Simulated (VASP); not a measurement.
## Be: electric field gradients with PBE

The system is Be.

```
CELL_PARAMETERS angstrom
-1.25007 1.25007 1.25007
1.25007 -1.25007 1.25007
1.25007 1.25007 -1.25007
ATOMIC_POSITIONS crystal
Be 0.00000 0.00000 0.00000
```

```json
{
 "Program": "VASP 6.6.1",
 "Task": "electric field gradients",
 "Functional": "PBE",
 "Potentials or basis": "VASP PAW PBE potentials, release 64 (Be)",
 "Cutoff": "520 eV",
 "k mesh": "20 × 20 × 20",
 "Occupations": "fermi-dirac, width 0.05 eV",
 "Spin": "no spin polarisation",
 "Dipole correction": "no",
 "Further INCAR settings": "ALGO = Normal; EDIFF = 1e-08; NBANDS = 7"
}
```

* Pressure: 0.2 GPa
* Band gap on the k mesh: zero (band 1 reaches 11.97 eV, above the bottom of band 2 at 6.68 eV)

Levels at points of the mesh, in eV from the Fermi level:
| k point | band 1 | band 2 | band 3 | band 4 | band 5 | band 6 |
| --- | --- | --- | --- | --- | --- | --- |
| (0.00, 0.00, 0.00) | -12.28 | 19.46 | 19.46 | 19.46 | 30.85 | 30.85 |
| (0.50, 0.00, 0.00) | -5.24 | 0.40 | 12.32 | 15.53 | 20.47 | 26.36 |
| (0.50, 0.50, 0.50) | 3.99 | 3.99 | 3.99 | 9.84 | 9.84 | 18.49 |

It took 5.1 s on 1 thread of AMD EPYC 9R45 96-Core Processor (Zen 5) (shared host), peak memory 0.08 GiB.

Caveat: without QUAD_EFG the Cq values of the log hold for a quadrupole moment of 1 mb, not for the nuclei.
